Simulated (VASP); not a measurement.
Here is a VASP 6.6.1 calculation.

Contents of INCAR:

```
PREC = Accurate
ENCUT = 520
EDIFF = 1E-6
ISMEAR = 0
SIGMA = 0.05
LREAL = False
LASPH = True
NELM = 100
ALGO = Normal
ISIF = 2
LWAVE = False
LCHARG = True
GGA = CA
LELF = True
LVHAR = True
NBANDS = 26
```

The input KPOINTS:

```
Automatic mesh
0
Gamma
  8 8 8
```

POSCAR

```
YbBi
1.0
    3.8418803815      0.0000000000      0.0000000000
    0.0000000000      3.8418803815      0.0000000000
    0.0000000000      0.0000000000      3.8418803815
Yb Bi
1 1
Direct
    0.0000000000      0.0000000000      0.0000000000
    0.5000000000      0.5000000000      0.5000000000
```

Potentials or basis: VASP PAW PBE potentials, release 64 (Yb, Bi_d).

Launch:

```sh
$ cat potpaw_PBE.64/Yb/POTCAR potpaw_PBE.64/Bi_d/POTCAR > POTCAR
$ mpirun -np 1 vasp_std > vasp.out
```

(1) Predict the pressure.

(2) What does it give for the band gap on the k mesh?

Answers

(1) -1.6 GPa.

(2) zero (an odd number of electrons rules out a gap without spin polarisation).

Caveat: the PAW data sets were made with another functional, which shifts forces and pressure a little; spin-orbit coupling is left out, which moves the levels of the heavy elements.

Cost: the LDA single point behind this (2 atoms in its input) took 52 s (wall time) on one MPI rank of AMD EPYC 9R45 (Zen 5). The host was shared with other jobs.
